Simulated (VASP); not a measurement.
# Ir in VASP: notebook, part 3 of 3

VASP 6.6.1. Earlier steps stand in the parts before.

### 6 Single point, PBEsol

INCAR reads:

```
SYSTEM = Ir
  ALGO = Fast
  DIPOL = 0.5 0.5 0.500
  EDIFF = 1E-6
  ENCUT = 520
  GGA = PS
  IDIPOL = 3
  ISIF = 2
  ISMEAR = 0
  LASPH = .True.
  LCHARG = .True.
  LDIPOL = .True.
  LELF = .True.
  LREAL = .False.
  LVACPOTAV = .True.
  LVHAR = .True.
  LWAVE = .False.
  NBANDS = 30
  NELM = 60
  PREC = Accurate
  SIGMA = 0.1
```

KPOINTS reads:

```
k-points
0
Gamma
  15 15 1
  0 0 0
```

POSCAR reads:

```
Ir
1.0
    2.7083818992      0.0000000000      0.0000000000
   -1.3541909496      2.3455275278      0.0000000000
    0.0000000000      0.0000000000     23.8455382420
Ir
5
Direct
    0.6666666667      0.3333333333      0.3167777649
    0.3333333333      0.6666666667      0.4074756758
    0.0000000000      0.0000000000      0.5000000001
    0.6666666667      0.3333333333      0.5925243241
    0.3333333333      0.6666666667      0.6832222351
```

Potentials or basis: VASP PAW PBE potentials, release 64 (Ir).

On the command line:

```sh
cat potpaw_PBE.64/Ir/POTCAR > POTCAR
mpirun -np 1 vasp_std > vasp.out
```

OUTCAR:

```text
SYSTEM = Ir
   EDIFF = 1E-6
   ENCUT = 520
   GGA = PS
   ISIF = 2
   ISMEAR = 0
   LASPH = .True.
   LREAL = .False.
   NELM = 60
   PREC = Accurate

 ion  position               nearest neighbor table
   1  0.667  0.333  0.317-   2 2.67   2 2.67   2 2.67
   2  0.333  0.667  0.407-   1 2.67   1 2.67   1 2.67   3 2.70   3 2.70   3 2.70
   3  0.000  0.000  0.500-   4 2.70   4 2.70   4 2.70   2 2.70   2 2.70   2 2.70
   4  0.667  0.333  0.593-   5 2.67   5 2.67   5 2.67   3 2.70   3 2.70   3 2.70
   5  0.333  0.667  0.683-   4 2.67   4 2.67   4 2.67

  LATTYP: Found a hexagonal cell.
 ALAT       =     2.7083818992
 C/A-ratio  =     8.8043485481

  Lattice vectors:

 A1 = (   2.7083818992,   0.0000000000,   0.0000000000)
 A2 = (  -1.3541909496,   2.3455275278,   0.0000000000)
 A3 = (   0.0000000000,   0.0000000000,  23.8455382420)

Analysis of symmetry for initial positions (statically):
=====================================================================
 Subroutine PRICEL returns:
 Original cell was already a primitive cell.

 Routine SETGRP: Setting up the symmetry group for a
 hexagonal supercell.

 Subroutine GETGRP returns: Found 12 space group operations
 (whereof 12 operations were pure point group operations)
 out of a pool of 24 trial point group operations.

The static configuration has the point symmetry D_3d.

Analysis of symmetry for dynamics (positions and initial velocities):
=====================================================================
 Subroutine PRICEL returns:
 Original cell was already a primitive cell.

 Routine SETGRP: Setting up the symmetry group for a
 hexagonal supercell.

 Subroutine GETGRP returns: Found 12 space group operations
 (whereof 12 operations were pure point group operations)
 out of a pool of 24 trial point group operations.

The dynamic configuration has the point symmetry D_3d.

 Subroutine INISYM returns: Found 12 space group operations
 (whereof 12 operations are pure point group operations),
 and found     1 'primitive' translations

----------------------------------------------------------------------------------------

                                     Primitive cell

  volume of cell :     151.4808

  direct lattice vectors                    reciprocal lattice vectors
     2.708381899  0.000000000  0.000000000     0.369224148  0.213171661  0.000000000
    -1.354190950  2.345527528  0.000000000     0.000000000  0.426343323  0.000000000
     0.000000000  0.000000000 23.845538242     0.000000000  0.000000000  0.041936566

  length of vectors
     2.708381899  2.708381899 23.845538242     0.426343323  0.426343323  0.041936566

  position of ions in fractional coordinates (direct lattice)
     0.666666667  0.333333333  0.316777765
     0.333333333  0.666666667  0.407475676
     0.000000000  0.000000000  0.500000000
     0.666666667  0.333333333  0.592524324
     0.333333333  0.666666667  0.683222235

  ion indices of the primitive-cell ions
   primitive index   ion index
                 1           1
                 2           2
                 3           3
                 4           4
                 5           5

----------------------------------------------------------------------------------------

 KPOINTS: k-points

[... 29 lines left out ...]
  0.333333  0.000000  0.000000      6.000000
[... 16 lines left out ...]
  0.333333  0.200000  0.000000     12.000000
  0.400000  0.200000  0.000000      6.000000
 [... further k-points ...]
   k-points           NKPTS =     27   k-points in BZ     NKDIM =     27   number of bands    NBANDS=     30
   number of dos      NEDOS =    301   number of ions     NIONS =      5
   total plane-waves  NPLWV =  72000
   dimension x,y,z NGX =    20 NGY =   20 NGZ =  180
   dimension x,y,z NGXF=    40 NGYF=   40 NGZF=  360
   ions per type =               5
   NGX,Y,Z   is equivalent  to a cutoff of  12.28, 12.28, 12.55 a.u.
   NGXF,Y,Z  is equivalent  to a cutoff of  24.55, 24.55, 25.10 a.u.
 SYSTEM =  Ir
   PREC   = accura    normal or accurate (medium, high low for compatibility)
   ISTART =      0    job   : 0-new  1-cont  2-samecut
   ICHARG =      2    charge: 1-file 2-atom 10-const
   ISPIN  =      1    spin polarized calculation?
   LNONCOLLINEAR =      F non collinear calculations
   LSORBIT =      F    spin-orbit coupling
   LASPH  =      T    aspherical Exc in radial PAW
   ENCUT  =  520.0 eV  38.22 Ry    6.18 a.u.   5.04  5.04 44.34*2*pi/ulx,y,z
   NELM   =     60;   NELMIN=  2; NELMDL= -5     # of ELM steps
   EDIFF  = 0.1E-05   stopping-criterion for ELM
   LREAL  =      F    real-space projection
   EDIFFG = 0.1E-04   stopping-criterion for IOM
   NSW    =      0    number of steps for IOM
   IBRION =     -1    ionic relax: 0-MD 1-quasi-New 2-CG
   NFREE  =      0    steps in history (QN), initial steepest desc. (CG)
   ISIF   =      2    stress and relaxation
   ISYM   =      2    0-nonsym 1-usesym 2-fastsym
   POTIM  = 0.5000    time-step for ionic-motion
   TEBEG  =    0.0;   TEEND  =   0.0 temperature during run
   PSTRESS=    0.0 pullay stress
   NELECT =      45.0000    total number of electrons
   NUPDOWN=      -1.0000    fix difference up-down
   EMIN   =  10.00;   EMAX   =-10.00  energy-range for DOS
   EFERMI =   0.00;   METHOD = LEGACY
   ISMEAR =     0;   SIGMA  =   0.10  broadening in eV -4-tet -1-fermi 0-gaus
   EFERMI_NEDOS =   21; number of points for ismear=-14 and -15
   IALGO  =     68    algorithm
   IMIX   =      4    mixing-type and parameters
     AMIX     =   0.40;   BMIX     =  1.00
     AMIX_MAG =   1.60;   BMIX_MAG =  1.00
  volume/ion in A,a.u.               =      30.30       204.45
  Fermi-wavevector in a.u.,A,eV,Ry     =   1.092345  2.064233 16.234710  1.193218
  Thomas-Fermi vector in A             =   2.228609
   LORBIT       =      0    0 simple, 1 ext, 2 COOP (PROOUT), +10 PAW based schemes
   GGA     = PS    functional components
   LHFCALC =     F    Hartree Fock is set to
   AEXX    =    0.0000 exact exchange contribution
   IVDW    =     0    specifies the selected vdW correction
   LEPSILON=     F    determine dielectric tensor
   LRPA    =     F    only Hartree local field effects (RPA)
 non-spin polarized calculation
 RMM-DIIS sequential band-by-band and
 Gauss-broadening in eV      SIGMA  =   0.10
  energy-cutoff  :      520.00
  volume of cell :      151.48
 maximum number of plane-waves:      4119
   NGX = 11   NGY = 11   NGZ = 89

 number of electron      45.0000003 magnetization

 dipolmoment           0.000000      0.000000     -0.000000 electrons x Angstroem

 Free energy of the ion-electron system (eV)
  ---------------------------------------------------
  ext. energy  EPLUGINS =         0.00000000
  ---------------------------------------------------
  free energy    TOTEN  =       -47.01112182 eV

  energy without entropy =      -46.98971682  energy(sigma->0) =      -47.00041932

 E-fermi :   1.7397     XC(G=0):  -7.3536

 val. band max:        1.7281664039   @ k =   0.2667   0.0000   0.0000
 cond. band min:       1.7439613901   @ k =   0.2667   0.2667   0.0000
 fundamental gap:      0.0157949862
 Fermi energy:         1.7396605481

 k-point     1 :       0.0000    0.0000    0.0000
  band No.  band energies     occupation
      1      -9.1602      2.00000
      2      -8.1244      2.00000
      3      -6.8429      2.00000
      4      -6.2613      2.00000
      5      -6.1825      2.00000
      6      -2.4609      2.00000
[... 781 lines left out ...]
     29       7.3698      0.00000
     30       7.9053      0.00000

 [... further k-points ...]

------------------------ aborting loop because EDIFF is reached ----------------------------------------

  FORCE on cell =-STRESS in cart. coord.  units (eV):
  Direction    XX          YY          ZZ          XY          YZ          ZX
  --------------------------------------------------------------------------------------
  -------------------------------------------------------------------------------------
  Total       -3.6259937     -3.6259937      0.3933362      0.0000000      0.0000000      0.0000000
  in kB      -38.3512973    -38.3512973      4.1602257      0.0000000      0.0000000      0.0000000
  external PRESSURE =     -24.1807896 kB  Pullay stress =       0.0000000 kB

 VOLUME and BASIS-vectors are now :
 -----------------------------------------------------------------------------
  energy-cutoff  :      520.00
  volume of cell :      151.48
      direct lattice vectors                 reciprocal lattice vectors
     2.708381899  0.000000000  0.000000000     0.369224148  0.213171661  0.000000000
    -1.354190950  2.345527528  0.000000000     0.000000000  0.426343323  0.000000000
     0.000000000  0.000000000 23.845538242     0.000000000  0.000000000  0.041936566

 POSITION                                       TOTAL-FORCE (eV/Angst)
 -----------------------------------------------------------------------------------
      1.35419      0.78184      7.55374         0.000000      0.000000     -0.051353
     -0.00000      1.56369      9.71648         0.000000      0.000000      0.004026
      0.00000      0.00000     11.92277        -0.000000      0.000000      0.000000
      1.35419      0.78184     14.12906         0.000000     -0.000000     -0.004026
     -0.00000      1.56369     16.29180        -0.000000      0.000000      0.051353
 -----------------------------------------------------------------------------------
    total drift:                                0.000000     -0.000000     -0.000000

  FREE ENERGIE OF THE ION-ELECTRON SYSTEM (eV)
  ---------------------------------------------------
  free  energy   TOTEN  =       -47.0111218167 eV

  energy  without entropy=      -46.9897168162  energy(sigma->0) =      -47.00041932

 vacuum level on the upper side and lower side of the slab         7.389         7.389
```

Run time: 3.3 min. Hardware: 1 thread of Intel Xeon Platinum 8259CL at 2.50GHz (Skylake/Cascade Lake), shared host; peak memory 0.3 GiB.

What came out:

```
Free energy            : -47.0111 eV
Largest force          : 0.051 eV/Å
Band gap on the k mesh : zero (an odd number of electrons rules out a gap without spin polarisation)
```

Forces on the atoms (eV/Å):
```
Ir   0.000  0.000 -0.051
Ir   0.000  0.000  0.004
Ir   0.000  0.000  0.000
Ir   0.000  0.000 -0.004
Ir   0.000  0.000  0.051
```

Caveat: the PAW data sets were made with another functional, which shifts forces and pressure a little; spin-orbit coupling is left out, which moves the levels of the heavy elements.

### 7 Overview

```tsv
cell	further INCAR settings	gap on the mesh (eV)	largest force (eV/Å)
a = 2.708, b = 2.708, c = 19.423 Å, angles 90.0, 90.0, 120.0°, 3 atoms, atomic positions A	ALGO = Fast; EDIFF = 1e-07; NBANDS = 20	none	0.68
a = 2.708, b = 2.708, c = 11.846 Å, angles 90.0, 90.0, 120.0°, 5 atoms, atomic positions B	ALGO = Fast; EDIFF = 1e-06; NBANDS = 30	none	0.81
a = 2.708, b = 2.708, c = 13.846 Å, angles 90.0, 90.0, 120.0°, 5 atoms, atomic positions B	ALGO = Fast; EDIFF = 1e-06; NBANDS = 30	none	0.45
a = 2.708, b = 2.708, c = 23.846 Å, angles 90.0, 90.0, 120.0°, 5 atoms, atomic positions B	ALGO = Fast; EDIFF = 1e-07; NBANDS = 30	none	0.48
a = 2.708, b = 2.708, c = 23.846 Å, angles 90.0, 90.0, 120.0°, 5 atoms, atomic positions C	ALGO = Fast; EDIFF = 1e-06; NBANDS = 30	none	0.05
```

Alike in all rows: task single point; level PBEsol; potentials or basis VASP PAW PBE potentials, release 64 (Ir); no spin polarisation; k mesh 15 × 15 × 1; cutoff (eV) 520; smearing gaussian 0.1 eV.

Caveats: some runs use coarse meshes; the PAW data sets were made with another functional, which shifts forces and pressure a little; spin-orbit coupling is left out, which moves the levels of the heavy elements.

Absolute energies hang on the potentials; compare differences alone.
